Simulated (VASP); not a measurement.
# CrPdN2 (P6/mmm) in VASP: single point with PBE

Aim: the single point of CrPdN2 with PBE.

All numbers are computed with VASP 6.6.1; they aren't measurements. Logs are shortened: lines on timing, memory, paths and dates and some standing lists are left out, and cuts for length are marked.

### 1 The cell of the first run

It takes space group P6/mmm (No. 191, hexagonal). Conventional cell: a = 3.430 Å, b = 3.430 Å, c = 5.215 Å, α = 90.00°, β = 90.00°, γ = 120.00°. Within 2.7 Å of Cr (site symmetry 6/mmm) lie 6 N at 1.98 Å and 2 Pd at 2.61 Å. Pd (site symmetry 6/mmm) has 2 Cr at 2.61 Å and 12 N at 3.27 Å and 6 Pd at 3.43 Å within 3.5 Å. N (site symmetry -6m2) has 3 N at 1.98 Å and 3 Cr at 1.98 Å within 2.6 Å.

The cell was generated, and may not be a known phase.

### 2 Single point, PBE, collinear spin, ferromagnetic start

Input file INCAR:

```
SYSTEM = CrPdN2
  PREC = Accurate
  ENCUT = 600
  EDIFF = 1E-6
  ISMEAR = 0
  SIGMA = 0.15
  LREAL = .False.
  LASPH = .True.
  NELM = 200
  ALGO = Normal
  ISIF = 2
  LWAVE = .False.
  LCHARG = .False.
  ISPIN = 2
  MAGMOM = 3 0 0 0
  LORBIT = 11
  LMAXMIX = 4
  GGA = PE
  NBANDS = 28
  GGA_COMPAT = .False.
```

Input file KPOINTS:

```
Automatic mesh
0
Gamma
  5 5 3
  0 0 0
```

Input file POSCAR:

```
CrPdN2
1.0
    3.4302305286      0.0000000000      0.0000000000
   -1.7151152643      2.9706667786      0.0000000000
    0.0000000000      0.0000000000      5.2148112520
Cr Pd N
1 1 2
Direct
    0.0000000000      0.0000000000      0.0000000000
    0.0000000000      0.0000000000      0.5000000000
    0.3333333333      0.6666666667      0.0000000000
    0.6666666667      0.3333333333      0.0000000000
```

Potentials or basis: VASP PAW PBE potentials, release 64 (Cr_pv, Pd, N).

On the command line:

```console
> cat potpaw_PBE.64/Cr_pv/POTCAR potpaw_PBE.64/Pd/POTCAR potpaw_PBE.64/N/POTCAR > POTCAR
> mpirun -np 1 vasp_std > vasp.out
```

OUTCAR:

```text
SYSTEM = CrPdN2
   PREC = Accurate
   ENCUT = 600
   EDIFF = 1E-6
   ISMEAR = 0
   LREAL = .False.
   LASPH = .True.
   NELM = 200
   ISIF = 2
   ISPIN = 2
   LORBIT = 11
   GGA = PE

 ion  position               nearest neighbor table
   1  0.000  0.000  0.000-   3 1.98   4 1.98   3 1.98   4 1.98   4 1.98   3 1.98   2 2.61   2 2.61

   2  0.000  0.000  0.500-   1 2.61   1 2.61
   3  0.333  0.667  0.000-   1 1.98   1 1.98   1 1.98
   4  0.667  0.333  0.000-   1 1.98   1 1.98   1 1.98

  LATTYP: Found a hexagonal cell.
 ALAT       =     3.4302305286
 C/A-ratio  =     1.5202509594

  Lattice vectors:

 A1 = (   3.4302305286,   0.0000000000,   0.0000000000)
 A2 = (  -1.7151152643,   2.9706667786,   0.0000000000)
 A3 = (   0.0000000000,   0.0000000000,   5.2148112520)

Analysis of symmetry for initial positions (statically):
=====================================================================
 Subroutine PRICEL returns:
 Original cell was already a primitive cell.

 Routine SETGRP: Setting up the symmetry group for a
 hexagonal supercell.

 Subroutine GETGRP returns: Found 24 space group operations
 (whereof 24 operations were pure point group operations)
 out of a pool of 24 trial point group operations.

The static configuration has the point symmetry D_6h.

Analysis of symmetry for dynamics (positions and initial velocities):
=====================================================================
 Subroutine PRICEL returns:
 Original cell was already a primitive cell.

 Routine SETGRP: Setting up the symmetry group for a
 hexagonal supercell.

 Subroutine GETGRP returns: Found 24 space group operations
 (whereof 24 operations were pure point group operations)
 out of a pool of 24 trial point group operations.

The dynamic configuration has the point symmetry D_6h.

Analysis of structural, dynamic, and magnetic symmetry:
=====================================================================
 Subroutine PRICEL returns:
 Original cell was already a primitive cell.

 Routine SETGRP: Setting up the symmetry group for a
 hexagonal supercell.

 Subroutine GETGRP returns: Found 24 space group operations
 (whereof 24 operations were pure point group operations)
 out of a pool of 24 trial point group operations.

The overall configuration has the point symmetry D_6h.

 Subroutine INISYM returns: Found 24 space group operations
 (whereof 24 operations are pure point group operations),
 and found     1 'primitive' translations

----------------------------------------------------------------------------------------

                                     Primitive cell

  volume of cell :      53.1393

  direct lattice vectors                    reciprocal lattice vectors
     3.430230529  0.000000000  0.000000000     0.291525596  0.168312381  0.000000000
    -1.715115264  2.970666779  0.000000000     0.000000000  0.336624763  0.000000000
     0.000000000  0.000000000  5.214811252     0.000000000  0.000000000  0.191761495

  length of vectors
     3.430230529  3.430230529  5.214811252     0.336624763  0.336624763  0.191761495

  position of ions in fractional coordinates (direct lattice)
     0.000000000  0.000000000  0.000000000
     0.000000000  0.000000000  0.500000000
     0.333333333  0.666666667  0.000000000
     0.666666667  0.333333333  0.000000000

  ion indices of the primitive-cell ions
   primitive index   ion index
                 1           1
                 2           2
                 3           3
                 4           4

----------------------------------------------------------------------------------------

 KPOINTS: Automatic mesh

Automatic generation of k-mesh.
 Grid dimensions read from file:
 generate k-points for:    5    5    3

 Generating k-lattice:

  Cartesian coordinates                     Fractional coordinates (reciprocal lattice)
     0.058305119  0.033662476  0.000000000     0.200000000  0.000000000  0.000000000
     0.000000000  0.067324953  0.000000000     0.000000000  0.200000000  0.000000000
     0.000000000  0.000000000  0.063920498     0.000000000  0.000000000  0.333333333

  Length of vectors
     0.067324953  0.067324953  0.063920498

  Shift w.r.t. Gamma in fractional coordinates (k-lattice)
     0.000000000  0.000000000  0.000000000

 Subroutine IBZKPT returns following result:
 ===========================================

 Found     10 irreducible k-points:

 Following reciprocal coordinates:
            Coordinates               Weight
  0.000000  0.000000  0.000000      1.000000
  0.200000  0.000000  0.000000      6.000000
  0.400000  0.000000  0.000000      6.000000
  0.200000  0.200000  0.000000      6.000000
  0.400000  0.200000  0.000000      6.000000
  0.000000  0.000000  0.333333      2.000000
  0.200000  0.000000  0.333333     12.000000
  0.400000  0.000000  0.333333     12.000000
  0.200000  0.200000  0.333333     12.000000
  0.400000  0.200000  0.333333     12.000000
   k-points           NKPTS =     10   k-points in BZ     NKDIM =     10   number of bands    NBANDS=     28
   number of dos      NEDOS =    301   number of ions     NIONS =      4
   total plane-waves  NPLWV =  32928
   dimension x,y,z NGX =    28 NGY =   28 NGZ =   42
   dimension x,y,z NGXF=    56 NGYF=   56 NGZF=   84
   ions per type =               1   1   2
   NGX,Y,Z   is equivalent  to a cutoff of  13.57, 13.57, 13.39 a.u.
   NGXF,Y,Z  is equivalent  to a cutoff of  27.14, 27.14, 26.78 a.u.
 SYSTEM =  CrPdN2
   PREC   = accura    normal or accurate (medium, high low for compatibility)
   ISTART =      0    job   : 0-new  1-cont  2-samecut
   ICHARG =      2    charge: 1-file 2-atom 10-const
   ISPIN  =      2    spin polarized calculation?
   LNONCOLLINEAR =      F non collinear calculations
   LSORBIT =      F    spin-orbit coupling
   LASPH  =      T    aspherical Exc in radial PAW
   ENCUT  =  600.0 eV  44.10 Ry    6.64 a.u.   6.85  6.85 10.42*2*pi/ulx,y,z
   NELM   =    200;   NELMIN=  2; NELMDL= -5     # of ELM steps
   EDIFF  = 0.1E-05   stopping-criterion for ELM
   LREAL  =      F    real-space projection
   EDIFFG = 0.1E-04   stopping-criterion for IOM
   NSW    =      0    number of steps for IOM
   IBRION =     -1    ionic relax: 0-MD 1-quasi-New 2-CG
   NFREE  =      0    steps in history (QN), initial steepest desc. (CG)
   ISIF   =      2    stress and relaxation
   ISYM   =      2    0-nonsym 1-usesym 2-fastsym
   POTIM  = 0.5000    time-step for ionic-motion
   TEBEG  =    0.0;   TEEND  =   0.0 temperature during run
   PSTRESS=    0.0 pullay stress
   NELECT =      32.0000    total number of electrons
   NUPDOWN=      -1.0000    fix difference up-down
   EMIN   =  10.00;   EMAX   =-10.00  energy-range for DOS
   EFERMI =   0.00;   METHOD = LEGACY
   ISMEAR =     0;   SIGMA  =   0.15  broadening in eV -4-tet -1-fermi 0-gaus
   EFERMI_NEDOS =   21; number of points for ismear=-14 and -15
   IALGO  =     38    algorithm
   IMIX   =      4    mixing-type and parameters
     AMIX     =   0.40;   BMIX     =  1.00
     AMIX_MAG =   1.60;   BMIX_MAG =  1.00
  volume/ion in A,a.u.               =      13.28        89.65
  Fermi-wavevector in a.u.,A,eV,Ry     =   1.382461  2.612472 26.003432  1.911198
  Thomas-Fermi vector in A             =   2.507150
   LORBIT       =     11    0 simple, 1 ext, 2 COOP (PROOUT), +10 PAW based schemes
   GGA     = PE    functional components
   LHFCALC =     F    Hartree Fock is set to
   AEXX    =    0.0000 exact exchange contribution
   IVDW    =     0    specifies the selected vdW correction
   LEPSILON=     F    determine dielectric tensor
   LRPA    =     F    only Hartree local field effects (RPA)
 spin polarized calculation
 Gauss-broadening in eV      SIGMA  =   0.15
  energy-cutoff  :      600.00
  volume of cell :       53.14
 maximum number of plane-waves:      1784
 NGX is ok and might be reduce to    28

 number of electron      31.9999996 magnetization       0.0190609

 number of electron      31.9999998 magnetization      -1.7648163

 Free energy of the ion-electron system (eV)
  ---------------------------------------------------
  ext. energy  EPLUGINS =         0.00000000
  ---------------------------------------------------
  free energy    TOTEN  =       -25.89452174 eV

  energy without entropy =      -25.85017409  energy(sigma->0) =      -25.87234792

 E-fermi :   5.3703     XC(G=0): -11.2065

 val. band max:        5.3582986152   @ k =   0.0000   0.0000   0.0000
 cond. band min:       5.3859324560   @ k =   0.2000   0.0000   0.0000
 fundamental gap:      0.0276338408
 Fermi energy:         5.3703387219

 spin component 1

 k-point     1 :       0.0000    0.0000    0.0000
  band No.  band energies     occupation
      1     -37.1114      1.00000
      2     -37.1114      1.00000
      3     -36.9443      1.00000
      4     -12.2235      1.00000
      5      -4.1983      1.00000
      6      -1.5746      1.00000
[... 20 lines left out ...]
     27      19.7293      0.00000
[... 256 lines left out ...]
      5      -8.7813      1.00000
      6      -1.5885      1.00000
[... 20 lines left out ...]
     27      17.3997      0.00000
     28      18.7436      0.00000
 Fermi energy:         5.3703387219

 spin component 2

 k-point     1 :       0.0000    0.0000    0.0000
  band No.  band energies     occupation
      1     -38.7640      1.00000
      2     -38.5482      1.00000
      3     -38.5482      1.00000
      4     -12.2744      1.00000
      5      -4.1311      1.00000
      6      -1.9389      1.00000
[... 20 lines left out ...]
     27      19.4665      0.00000
[... 257 lines left out ...]
      6      -1.8302      1.00000
[... 20 lines left out ...]
     27      17.3258      0.00000
     28      18.6182      0.00000

------------------------ aborting loop because EDIFF is reached ----------------------------------------

  FORCE on cell =-STRESS in cart. coord.  units (eV):
  Direction    XX          YY          ZZ          XY          YZ          ZX
  --------------------------------------------------------------------------------------
  -------------------------------------------------------------------------------------
  Total        0.0509805      0.0509805     -0.1684716      0.0000000      0.0000000      0.0000000
  in kB        1.5370887      1.5370887     -5.0795065      0.0000000      0.0000000      0.0000000
  external PRESSURE =      -0.6684431 kB  Pullay stress =       0.0000000 kB

 VOLUME and BASIS-vectors are now :
 -----------------------------------------------------------------------------
  energy-cutoff  :      600.00
  volume of cell :       53.14
      direct lattice vectors                 reciprocal lattice vectors
     3.430230529  0.000000000  0.000000000     0.291525596  0.168312381  0.000000000
    -1.715115264  2.970666779  0.000000000     0.000000000  0.336624763  0.000000000
     0.000000000  0.000000000  5.214811252     0.000000000  0.000000000  0.191761495

 POSITION                                       TOTAL-FORCE (eV/Angst)
 -----------------------------------------------------------------------------------
      0.00000      0.00000      0.00000        -0.000000      0.000000      0.000000
      0.00000      0.00000      2.60741        -0.000000      0.000000      0.000000
     -0.00000      1.98044      0.00000         0.000000     -0.000000      0.000000
      1.71512      0.99022      0.00000        -0.000000      0.000000     -0.000000
 -----------------------------------------------------------------------------------
    total drift:                               -0.000000     -0.000000      0.000000

  FREE ENERGIE OF THE ION-ELECTRON SYSTEM (eV)
  ---------------------------------------------------
  free  energy   TOTEN  =       -25.8945217420 eV

  energy  without entropy=      -25.8501740923  energy(sigma->0) =      -25.87234792

 total charge

# of ion       s       p       d       tot
------------------------------------------
    1        0.378   6.416   4.237  11.032
    2        0.307   0.137   8.641   9.085
    3        1.344   2.201   0.000   3.545
    4        1.344   2.201   0.000   3.545
--------------------------------------------------
tot          3.373  10.955  12.878  27.206

 magnetization (x)

# of ion       s       p       d       tot
------------------------------------------
    1       -0.027  -0.045  -1.476  -1.547
    2       -0.006  -0.037  -0.131  -0.173
    3       -0.008   0.030   0.000   0.022
    4       -0.008   0.030   0.000   0.022
--------------------------------------------------
tot         -0.050  -0.021  -1.607  -1.678
```

Run time: 2 min. Hardware: 1 thread of Intel Xeon 8481C, shared host; peak memory 0.22 GiB.

What came out:

```yaml
Free_energy: -25.8945 eV
Pressure: -0.1 GPa
Net_moment: -1.76 μB per cell
Site_moments: Cr -1.55; Pd -0.17; N +0.02 μB
Valence_electrons_inside_the_program's_atomic_spheres: Cr 11.03; Pd 9.09; N 3.54
```

Stress tensor (GPa, compression positive):
```
 0.15  0.00  0.00
 0.00  0.15  0.00
 0.00  0.00 -0.51
```

Levels at points of the mesh, in eV from the Fermi level:
Spin up:
| k point | band 12 | band 13 | band 14 | band 15 | band 16 | band 17 | band 18 | band 19 |
| --- | --- | --- | --- | --- | --- | --- | --- | --- |
| (0.00, 0.00, 0.00) | -1.31 | -1.19 | -1.19 | 0.75 | 0.89 | 0.89 | 1.30 | 1.30 |
Spin down:
```
           k point  band 14  band 15  band 16  band 17  band 18  band 19  band 20  band 21
(0.00, 0.00, 0.00)    -1.29    -0.01    -0.01     0.66     0.66     1.12     2.42     3.96
```

Caveat: the k points lie up to 0.42 Å⁻¹ apart; an empty level that is flat over the whole mesh can mark a ghost state of the potentials, or a narrow d or f band; a cell with one magnetic atom can't hold antiferromagnetic order, which such compounds often take. With open d or f shells a metallic result of PBE can be an artefact of self-interaction; +U or a hybrid may open a gap.
